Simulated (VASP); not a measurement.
# Cs2NaB6 (P6/mmm) in VASP: single point with PBE

Aim: the single point of Cs2NaB6 with PBE.

Everything below comes from runs of VASP 6.6.1. Logs are shortened: lines on timing, memory, paths and dates and some standing lists are left out, and cuts for length are marked.

## (1) The cell of the first run

It takes space group P6/mmm (No. 191, hexagonal). Conventional cell: a = 5.521 Å, b = 5.521 Å, c = 6.476 Å, α = 90.00°, β = 90.00°, γ = 120.00°. Within 4.3 Å of Cs (site symmetry -6m2) lie 3 Cs at 3.19 Å and 18 B at 3.40 to 4.29 Å. Na (site symmetry 6/mmm) has 6 B at 2.16 Å within 2.9 Å. Within 2.4 Å of B (site symmetry mm2) lie 4 B at 1.77 to 2.16 Å and 1 Na at 2.16 Å.

## (2) Single point, PBE

Input file POSCAR:

```
Cs2NaB6
1.0
    5.5207848795      0.0000000000      0.0000000000
   -2.7603924397      4.7811399545      0.0000000000
    0.0000000000      0.0000000000      6.4761494499
Cs Na B
2 1 6
Direct
    0.3333333333      0.6666666667      0.5000000000
    0.6666666667      0.3333333333      0.5000000000
    0.0000000000      0.0000000000      0.0000000000
    0.7737839771      0.5475679541      0.0000000000
    0.4524320459      0.2262160229      0.0000000000
    0.7737839771      0.2262160229      0.0000000000
    0.2262160229      0.4524320459      0.0000000000
    0.5475679541      0.7737839771      0.0000000000
    0.2262160229      0.7737839771      0.0000000000
```

Input file INCAR.step1:

```
  PREC = Accurate
  ENCUT = 520
  EDIFF = 1E-7
  ISMEAR = 0
  SIGMA = 0.1
  LREAL = F
  LASPH = T
  NELM = 60
  ALGO = Normal
  ISIF = 2
  LWAVE = F
  LCHARG = T
  GGA = PE
  NBANDS = 32
```

Input file KPOINTS.step1:

```
Automatic mesh
0
Gamma
  12 12 6
```

Input file INCAR.step2:

```
  PREC = Accurate
  ENCUT = 520
  EDIFF = 1E-7
  ISMEAR = -5
  SIGMA = 0.1
  LREAL = F
  LASPH = T
  NELM = 60
  ALGO = Normal
  ISIF = 2
  LWAVE = F
  LCHARG = F
  GGA = PE
  LORBIT = 11
  NBANDS = 32
  NEDOS = 2001
  ICHARG = 11
```

Input file KPOINTS.step2:

```
Automatic mesh
0
Gamma
  18 18 9
```

Potentials or basis: VASP PAW PBE potentials, release 64 (Cs_sv, Na_pv, B).

Command:

```sh
$ cat potpaw_PBE.64/Cs_sv/POTCAR potpaw_PBE.64/Na_pv/POTCAR potpaw_PBE.64/B/POTCAR > POTCAR
$ cp INCAR.step1 INCAR
$ cp KPOINTS.step1 KPOINTS
$ mpirun -np 1 vasp_std > vasp.out
$ cp INCAR.step2 INCAR
$ cp KPOINTS.step2 KPOINTS
$ mpirun -np 1 vasp_std > vasp.out
```

OUTCAR:

```text
PREC = Accurate
   ENCUT = 520
   EDIFF = 1E-7
   ISMEAR = -5
   LREAL = F
   LASPH = T
   NELM = 60
   ISIF = 2
   GGA = PE
   LORBIT = 11
   ICHARG = 11

 ion  position               nearest neighbor table
   1  0.333  0.667  0.500-
   2  0.667  0.333  0.500-
   3  0.000  0.000  0.000-   6 2.16   9 2.16   7 2.16   4 2.16   8 2.16   5 2.16
   4  0.774  0.548  0.000-   6 1.77   5 1.77   9 2.16   3 2.16   8 2.16
   5  0.452  0.226  0.000-   6 1.77   4 1.77   9 2.16   3 2.16   7 2.16
   6  0.774  0.226  0.000-   4 1.77   5 1.77   3 2.16   8 2.16   7 2.16
   7  0.226  0.452  0.000-   9 1.77   8 1.77   6 2.16   3 2.16   5 2.16
   8  0.548  0.774  0.000-   9 1.77   7 1.77   6 2.16   3 2.16   4 2.16
   9  0.226  0.774  0.000-   7 1.77   8 1.77   3 2.16   5 2.16   4 2.16

  LATTYP: Found a hexagonal cell.
 ALAT       =     5.5207848795
 C/A-ratio  =     1.1730486862

  Lattice vectors:

 A1 = (   5.5207848795,   0.0000000000,   0.0000000000)
 A2 = (  -2.7603924397,   4.7811399545,   0.0000000000)
 A3 = (   0.0000000000,   0.0000000000,   6.4761494499)

Analysis of symmetry for initial positions (statically):
=====================================================================
 Subroutine PRICEL returns:
 Original cell was already a primitive cell.

 Routine SETGRP: Setting up the symmetry group for a
 hexagonal supercell.

 Subroutine GETGRP returns: Found 24 space group operations
 (whereof 24 operations were pure point group operations)
 out of a pool of 24 trial point group operations.

The static configuration has the point symmetry D_6h.

Analysis of symmetry for dynamics (positions and initial velocities):
=====================================================================
 Subroutine PRICEL returns:
 Original cell was already a primitive cell.

 Routine SETGRP: Setting up the symmetry group for a
 hexagonal supercell.

 Subroutine GETGRP returns: Found 24 space group operations
 (whereof 24 operations were pure point group operations)
 out of a pool of 24 trial point group operations.

The dynamic configuration has the point symmetry D_6h.

 Subroutine INISYM returns: Found 24 space group operations
 (whereof 24 operations are pure point group operations),
 and found     1 'primitive' translations

----------------------------------------------------------------------------------------

[... 122 lines left out ...]
   EFERMI =   0.00;   METHOD = LEGACY
   ISMEAR =    -5;   SIGMA  =   0.10  broadening in eV -4-tet -1-fermi 0-gaus
   EFERMI_NEDOS =   21; number of points for ismear=-14 and -15
   IALGO  =     38    algorithm
   IMIX   =      4    mixing-type and parameters
     AMIX     =   0.40;   BMIX     =  1.00
     AMIX_MAG =   1.60;   BMIX_MAG =  1.00
  volume/ion in A,a.u.               =      18.99       128.17
  Fermi-wavevector in a.u.,A,eV,Ry     =   1.033430  1.952900 14.530731  1.067979
  Thomas-Fermi vector in A             =   2.167677
   LORBIT       =     11    0 simple, 1 ext, 2 COOP (PROOUT), +10 PAW based schemes
   GGA     = PE    functional components
   LHFCALC =     F    Hartree Fock is set to
   AEXX    =    0.0000 exact exchange contribution
   IVDW    =     0    specifies the selected vdW correction
   LEPSILON=     F    determine dielectric tensor
   LRPA    =     F    only Hartree local field effects (RPA)
 non-spin polarized calculation
 Fermi weights with tetrahedron method with Bloechl corrections
  energy-cutoff  :      520.00
  volume of cell :      170.94
 maximum number of plane-waves:      4627
 NGX is ok and might be reduce to    42

 number of electron      43.0000013 magnetization

 Free energy of the ion-electron system (eV)
  ---------------------------------------------------
  ext. energy  EPLUGINS =         0.00000000
  ---------------------------------------------------
  free energy    TOTEN  =       -32.23228822 eV

  energy without entropy =      -32.23228822  energy(sigma->0) =      -32.23228822

 E-fermi :   3.5666     XC(G=0):  -8.9565

 val. band max:        3.5932455902   @ k =   0.2778   0.0000   0.2222
 cond. band min:       3.5309574734   @ k =   0.4444   0.0000   0.1111
 fundamental gap:     -0.0622881168
 Fermi energy:         3.5665790654

 k-point     1 :       0.0000    0.0000    0.0000
  band No.  band energies     occupation
      1     -20.6049      2.00000
      2     -19.7309      2.00000
      3     -19.7309      2.00000
      4     -19.5830      2.00000
      5     -19.4447      2.00000
      6      -8.7197      2.00000
[... 829 lines left out ...]
     31       7.6921      0.00000
     32       7.8233      0.00000

 [... further k-points ...]
[... 5 lines left out ...]
  --------------------------------------------------------------------------------------
  -------------------------------------------------------------------------------------
  Total        0.3650217      0.3650217      0.2058154      0.0000000      0.0000000     -0.0000000
  in kB        3.4212128      3.4212128      1.9290315      0.0000000      0.0000000     -0.0000000
  external PRESSURE =       2.9238190 kB  Pullay stress =       0.0000000 kB

 VOLUME and BASIS-vectors are now :
 -----------------------------------------------------------------------------
  energy-cutoff  :      520.00
  volume of cell :      170.94
      direct lattice vectors                 reciprocal lattice vectors
     5.520784879  0.000000000  0.000000000     0.181133665  0.104577570  0.000000000
    -2.760392440  4.781139955  0.000000000     0.000000000  0.209155141  0.000000000
     0.000000000  0.000000000  6.476149450     0.000000000  0.000000000  0.154412743

 POSITION                                       TOTAL-FORCE (eV/Angst)
 -----------------------------------------------------------------------------------
     -0.00000      3.18743      3.23807         0.000000      0.000000      0.000000
      2.76039      1.59371      3.23807         0.000000     -0.000000     -0.000000
      0.00000      0.00000      0.00000         0.000000      0.000000     -0.000000
      2.76039      2.61800      0.00000         0.000000      0.008746      0.000000
      1.87333      1.08157      0.00000        -0.007574     -0.004373     -0.000000
      3.64745      1.08157      0.00000         0.007574     -0.004373     -0.000000
     -0.00000      2.16314      0.00000        -0.000000     -0.008746     -0.000000
      0.88706      3.69957      0.00000         0.007574      0.004373      0.000000
     -0.88706      3.69957      0.00000        -0.007574      0.004373      0.000000
 -----------------------------------------------------------------------------------
    total drift:                                0.000000     -0.000000      0.000000

  FREE ENERGIE OF THE ION-ELECTRON SYSTEM (eV)
  ---------------------------------------------------
  free  energy   TOTEN  =       -32.2322882202 eV

  energy  without entropy=      -32.2322882202  energy(sigma->0) =      -32.23228822

 total charge

# of ion       s       p       d       tot
------------------------------------------
    1        1.837   4.699   0.109   6.645
    2        1.837   4.699   0.109   6.645
    3        0.157   6.127   0.000   6.284
    4        0.695   0.984   0.000   1.679
    5        0.695   0.984   0.000   1.679
    6        0.695   0.984   0.000   1.679
    7        0.695   0.984   0.000   1.679
    8        0.695   0.984   0.000   1.679
    9        0.695   0.984   0.000   1.679
--------------------------------------------------
tot          8.002  21.427   0.217  29.647
```

OSZICAR.step1:

```text
N       E                     dE             d eps       ncg     rms          rms(c)
DAV:   1     0.275004902183E+03    0.27500E+03   -0.18239E+04  4928   0.118E+03
DAV:   2    -0.795313879852E+01   -0.28296E+03   -0.26806E+03  5600   0.263E+02
DAV:   3    -0.350639152881E+02   -0.27111E+02   -0.26543E+02  6248   0.836E+01
DAV:   4    -0.357574071176E+02   -0.69349E+00   -0.68957E+00  6128   0.142E+01
DAV:   5    -0.357727718985E+02   -0.15365E-01   -0.15353E-01  6408   0.201E+00    0.576E+00
DAV:   6    -0.329995186802E+02    0.27733E+01   -0.33131E+00  6136   0.676E+00    0.308E+00
DAV:   7    -0.322215146853E+02    0.77800E+00   -0.33489E+00  6432   0.611E+00    0.107E+00
DAV:   8    -0.322418846947E+02   -0.20370E-01   -0.38251E-01  5688   0.234E+00    0.572E-01
DAV:   9    -0.322332792479E+02    0.86054E-02   -0.31545E-02  6240   0.801E-01    0.105E-01
DAV:  10    -0.322334315057E+02   -0.15226E-03   -0.33413E-03  6240   0.235E-01    0.676E-02
DAV:  11    -0.322336320143E+02   -0.20051E-03   -0.46480E-04  5936   0.106E-01    0.219E-02
DAV:  12    -0.322336157353E+02    0.16279E-04   -0.20294E-04  6520   0.579E-02    0.803E-03
DAV:  13    -0.322336232073E+02   -0.74720E-05   -0.30837E-05  6032   0.230E-02    0.390E-03
DAV:  14    -0.322336246171E+02   -0.14098E-05   -0.73548E-06  5904   0.106E-02    0.177E-03
DAV:  15    -0.322336247387E+02   -0.12154E-06   -0.57188E-07  6080   0.375E-03    0.430E-04
DAV:  16    -0.322336247109E+02    0.27772E-07   -0.58602E-08  4768   0.138E-03
   1 F= -.32233625E+02 E0= -.32227676E+02  d E =-.118969E-01
```

Run time: 10 min. Hardware: 1 thread of Intel Xeon 6975P-C (Granite Rapids), shared host; peak memory 0.86 GiB.

What came out:

- Valence electrons inside the program's atomic spheres: Cs 6.64; Na 6.28; B 1.68

Caveat: spin-orbit coupling is left out, which moves the levels of the heavy elements; an odd number of electrons without spin polarisation forces a metal; a magnetic or distorted state may lie lower.
